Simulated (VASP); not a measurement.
Write the native input for VASP 6.6.1 that does the following.

- Task: relaxation of shape and atoms at fixed volume
- Functional: PBE
- Potentials or basis: VASP PAW PBE potentials, release 64 (Zn, F)
- Cutoff: 600 eV
- k mesh: 6 × 6 × 8
- Occupations: gaussian, width 0.02 eV
- Spin: no spin polarisation
- Dipole correction: no
- Further INCAR settings: ALGO = Normal; EDIFF = 1e-07; IBRION = 2; EDIFFG = -0.01; NSW = 50; ISIF = 4

The structure of ZnF2 lies in POSCAR:

```
ZnF2
1.0
    4.9938753191      0.0000000000      0.0000000000
    0.0000000000      4.9938753191      0.0000000000
    0.0000000000      0.0000000000      3.2271343233
Zn F
2 4
Direct
    0.0000000000      0.0000000000      0.0000000000
    0.5000000000      0.5000000000      0.5000000000
    0.3080202303      0.3080202303      0.0000000000
    0.1919797697      0.8080202303      0.5000000000
    0.6919797697      0.6919797697      0.0000000000
    0.8080202303      0.1919797697      0.5000000000
```

One way to write it, as run:

INCAR

```
ALGO = Normal
EDIFF = 1E-7
EDIFFG = -0.01
ENCUT = 600
GGA = PE
GGA_COMPAT = False
IBRION = 2
ISIF = 4
ISMEAR = 0
LASPH = True
LCHARG = False
LREAL = False
LWAVE = False
NELM = 120
NELMIN = 4
NSW = 50
PREC = Accurate
SIGMA = 0.02
```

KPOINTS

```
k-points
0
Gamma
  6 6 8
```

Potentials or basis: VASP PAW PBE potentials, release 64 (Zn, F).

Command:

```console
$ cat potpaw_PBE.64/Zn/POTCAR potpaw_PBE.64/F/POTCAR > POTCAR
$ mpirun -np 1 vasp_std > vasp.out
```

It gave:

```yaml
Energy_gained_by_relaxing: 0.9 meV/atom
Ionic_steps: 5
Pressure_after_relaxing: -6.2 GPa
Largest_force_after_relaxing: 0.004 eV/Å
Band_gap_on_the_k_mesh: 3.38 eV (least direct gap 3.41 eV)
```

Run time: 6.2 min on 1 thread of Oxide Virtual Turin-like Processor, with other jobs on the host, peak memory 0.24 GiB.
